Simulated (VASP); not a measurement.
A run of VASP 6.6.1 is set up as follows.

The input INCAR:

```
PREC = Accurate
ENCUT = 600
EDIFF = 1E-6
ISMEAR = 0
SIGMA = 0.02
LREAL = False
LASPH = True
NELM = 200
ALGO = Normal
ISIF = 2
LWAVE = False
LCHARG = False
NBANDS = 28
GGA_COMPAT = False
LMAXMIX = 6
```

KPOINTS

```
Automatic mesh
0
Gamma
  9 9 4
```

File POSCAR:

```
La2O3
1.0
    3.8830421610      0.0000000000      0.0000000000
   -1.9415210805      3.3628131554      0.0000000000
    0.0000000000      0.0000000000      5.9509209219
La O
2 3
Direct
    0.3333333333      0.6666666667      0.2439838130
    0.6666666667      0.3333333333      0.7560161870
    0.0000000000      0.0000000000      0.0000000000
    0.3333333333      0.6666666667      0.6465902740
    0.6666666667      0.3333333333      0.3534097260
```

Potentials or basis: VASP PAW LDA potentials, release 64 (La, O).

Launch:

```console
$ cat potpaw_LDA.64/La/POTCAR potpaw_LDA.64/O/POTCAR > POTCAR
$ mpirun -np 1 vasp_std > vasp.out
```

(1) Estimate the band gap on the k mesh.

(2) Predict the largest force.

(3) Estimate the pressure.

Answers

(1) 3.75 eV (least direct gap 3.80 eV).

(2) 0.009 eV/Å.

(3) -0.2 GPa.

Caveat: spin-orbit coupling is left out, which moves the levels of the heavy elements.

The LDA single point behind this (5 atoms in its input) took 1.8 min (wall time) on one MPI rank of Intel Xeon 8481C. The host was shared, so the time is rough.
